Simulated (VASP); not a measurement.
A run of VASP 6.6.1:

The input INCAR:

```
SYSTEM = BN
PREC = Accurate
ENCUT = 520
EDIFF = 1E-8
ISMEAR = 0
SIGMA = 0.01
LREAL = .False.
LASPH = .True.
NELM = 100
ALGO = Normal
ISIF = 2
LWAVE = .False.
LCHARG = .True.
METAGGA = R2SCAN
LMIXTAU = .True.
NBANDS = 16
IBRION = 6
NFREE = 2
POTIM = 0.015
NSW = 1
```

Contents of KPOINTS:

```
regular mesh
0
Gamma
  10 10 4
  0 0 0
```

Contents of POSCAR:

```
BN
1.0
    2.4841548509      0.0000000000      0.0000000000
   -1.2420774254      2.1513412078      0.0000000000
    0.0000000000      0.0000000000      6.8259989617
B N
2 2
Direct
    0.3333333333      0.6666666667      0.2500000000
    0.6666666667      0.3333333333      0.7500000000
    0.3333333333      0.6666666667      0.7500000000
    0.6666666667      0.3333333333      0.2500000000
```

Potentials or basis: VASP PAW PBE potentials, release 64 (B, N).

Command:

```bash
$ cat potpaw_PBE.64/B/POTCAR potpaw_PBE.64/N/POTCAR > POTCAR
$ mpirun -np 1 vasp_std > vasp.out
```

Hardware: 1 thread of AMD EPYC 9R45 (Zen 5), on a shared host.

Task: Estimate the wall time of this run.

Result: Run time: 17 min on 1 thread of AMD EPYC 9R45 (Zen 5) (shared host), peak memory 0.24 GiB. Counts: scf iterations 143, k points 42.
